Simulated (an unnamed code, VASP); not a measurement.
## PtSe: VASP beside the unnamed code

```
CELL_PARAMETERS angstrom
0.00000 2.79841 2.79841
2.79841 0.00000 2.79841
2.79841 2.79841 0.00000
ATOMIC_POSITIONS crystal
Pt 0.50000 0.50000 0.50000
Se 0.00000 0.00000 0.00000
```

Alike in both runs: task relaxation of cell and atoms; functional PBEsol-based global hybrid with a share of 0.25 of exact exchange; k mesh 4 × 4 × 4; occupations fermi-dirac, width 0.05 eV; no spin polarisation.

|  | VASP | unnamed code |
| --- | --- | --- |
| version | VASP 6.6.1 | unnamed code |
| potentials or method | VASP PAW PBE potentials, release 64 (Pt, Se) | unnamed-code PAW |
| plane-wave cutoff (eV) | 600 | 420 |
| valence electrons in the cell | 16 | 34 |

```tsv
	VASP	unnamed code	unnamed code less VASP
gap on the k mesh at the Fermi level, each at its own relaxed structure (eV)	none	none	-
relaxed volume (Å³/atom)	17.38	17.82	+0.440
relaxed length of the cell vector where the two differ most in proportion (Å)	3.663	3.694	+0.0307
```

VASP's potentials were made for PBE, not for PBEsol-based global hybrid. A gap of «none» marks a metal or a gap that the smearing closes. VASP's potentials hold 16 valence electrons a cell and the unnamed code's 34, so a difference there can come from the potentials and not from the codes.

The k mesh is coarse, so the values compare programs but aren't converged. Spin-orbit coupling is off throughout. Noted on VASP's run: the volume moved by over 15 %. Noted on the unnamed code's run: the volume moved by over 15 %; the plane-wave basis is chosen anew once the cell has moved, so the energies of steps on either side of that aren't comparable.

Cost of the runs:

- unnamed code: 45 s of wall time on 1 NVIDIA H100 GPU, with 2 threads of an AMD EPYC 7R13 (Zen 3).

Each run was timed once on a shared host, so it is rough. The unnamed code's time covers its whole relaxation, of 6 steps. The unnamed code was a development build. These times show the scale of the cost.
